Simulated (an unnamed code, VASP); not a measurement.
## Mo in VASP and in the unnamed code

INCAR

```
PREC = Accurate
ENCUT = 520
EDIFF = 1E-7
ISMEAR = -1
SIGMA = 0.05
LREAL = F
LASPH = T
NELM = 80
ALGO = Normal
ISIF = 2
LWAVE = F
LCHARG = F
LDIPOL = T
IDIPOL = 3
DIPOL = 0.5 0.5 0.500
GGA = PS
NBANDS = 28
```

File KPOINTS:

```
Automatic mesh
0
Gamma
  13 13 1
```

POSCAR

```
Mo
1.0
    2.7101442943      0.0000000000      0.0000000000
   -0.9033814314      2.5551485447      0.0000000000
    0.0000000000      0.0000000000     20.4256000000
Mo
3
Direct
    0.0000000000      0.0000000000      0.3916642081
    0.5000000000      0.5000000000      0.5000000000
    0.0000000000      0.0000000000      0.6083357919
```

Input for the unnamed code:

```yaml
crystal:
  lattice:
    - [2.7101442943, 0.0, 0.0]
    - [-0.9033814314, 2.5551485447, 0.0]
    - [0.0, 0.0, 20.4256]
  atoms:
    - { symbol: Mo, position: [0.0, 0.0, 0.3916642081] }
    - { symbol: Mo, position: [0.5, 0.5, 0.5] }
    - { symbol: Mo, position: [0.0, 0.0, 0.6083357919] }
kpoints:
  mp_grid: { grid: [13, 13, 1] }
scf:
  occupations: { method: fermi_dirac, width: 0.05 }
hamiltonian:
  xc: pbesol
  pseudopotentials: { kind: paw }
output:
  forces: true
  stress: true
  eigenvalues: true
  populations: true
efield:
  axis: 3
  amplitude: 0
  dipole_correction: true
```

Alike in both runs: task single point; functional PBEsol; k mesh 13 × 13 × 1; occupations fermi-dirac, width 0.05 eV; no spin polarisation.

|  | VASP | unnamed code |
| --- | --- | --- |
| version | VASP 6.6.1 | unnamed code |
| potentials or method | VASP PAW PBE potentials, release 64 (Mo_sv) | PAW with the unnamed code's default frozen-core files, scalar-relativistic |
| plane-wave cutoff (eV) | 520 | 420 |
| valence electrons in the cell | 42 | 42 |

```csv
,VASP,unnamed code,unnamed code less VASP
rms of the force components (eV/Å),0.294,0.305,+0.0103
```

VASP's potentials were made for PBE, not for PBEsol. Atom by atom the forces differ by 0.010 eV/Å (rms over components). The functional is the same, so the differences come from potentials, cutoffs and numerics.

Time and hardware:

- unnamed code: 9.9 s of wall time on 1 thread of an Intel Xeon 6975P-C (Granite Rapids), started by `dft run input.yaml --threads 1 --pin off --max-ram 3584MiB --backend cpu --events-out ev --progress --plain --runs-dir out`.

Each time is that of a single run on a shared host, so it is rough. A run may also have computed things that aren't shown. The unnamed code was a development build.
